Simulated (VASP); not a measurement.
Wanted: the native input for a VASP 6.6.1 run.

```yaml
Task: single point
Functional: PBE
Dispersion: D3(BJ)
Potentials_or_basis: VASP PAW PBE potentials, release 64 (Pt, S, Te)
Cutoff: 400 eV
k_mesh: 9 × 9 × 1
Occupations: gaussian, width 0.02 eV
Spin: no spin polarisation
Dipole_correction: yes
Further_INCAR_settings: ALGO = Normal; EDIFF = 1e-06; NBANDS = 18; NELMDL = -8
```

The structure of TePtS lies in POSCAR:

```
TePtS
1.0
    3.6888974625      0.0000000000      0.0000000000
   -1.8444487313      3.2598764434      0.0000000000
    0.0000000000      0.0000000000     32.0000000000
Pt S Te
1 1 1
Direct
   -0.0003908940     -0.0007817879      0.5028331074
    0.3312534937      0.6625069874      0.5408739321
    0.6691374002      0.3382748005      0.4562929606
```

This cell differs from its parent crystal: strain along x -0.020, then relaxed in part.

These files were run (other wordings do the same):

INCAR

```
SYSTEM = TePtS
PREC = Accurate
ENCUT = 400
EDIFF = 1E-6
ISMEAR = 0
SIGMA = 0.02
LREAL = .FALSE.
LASPH = .TRUE.
NELM = 120
ALGO = Normal
ISIF = 2
LWAVE = .FALSE.
LCHARG = .TRUE.
LDIPOL = .TRUE.
IDIPOL = 3
DIPOL = 0.5 0.5 0.500
GGA = PE
IVDW = 12
LELF = .TRUE.
LVHAR = .TRUE.
LVACPOTAV = .TRUE.
NBANDS = 18
GGA_COMPAT = .FALSE.
NELMDL = -8
```

KPOINTS

```
Automatic mesh
0
G
  9 9 1
  0 0 0
```

Potentials or basis: VASP PAW PBE potentials, release 64 (Pt, S, Te).

Launch:

```sh
$ cat potpaw_PBE.64/Pt/POTCAR potpaw_PBE.64/S/POTCAR potpaw_PBE.64/Te/POTCAR > POTCAR
$ mpirun -np 1 vasp_std > vasp.out
```

Results of the run:

- Largest force: 0.034 eV/Å
- Band gap on the k mesh: 0.71 eV (least direct gap 1.34 eV)
- Dispersion energy per atom: -0.316 eV

Caveat: the cell differs from its parent crystal (strain along x -0.020, then relaxed in part); spin-orbit coupling is left out, which moves the levels of the heavy elements.

It took 3.1 min on 1 thread of Intel Xeon 8481C, on a shared host, peak memory 0.42 GiB.
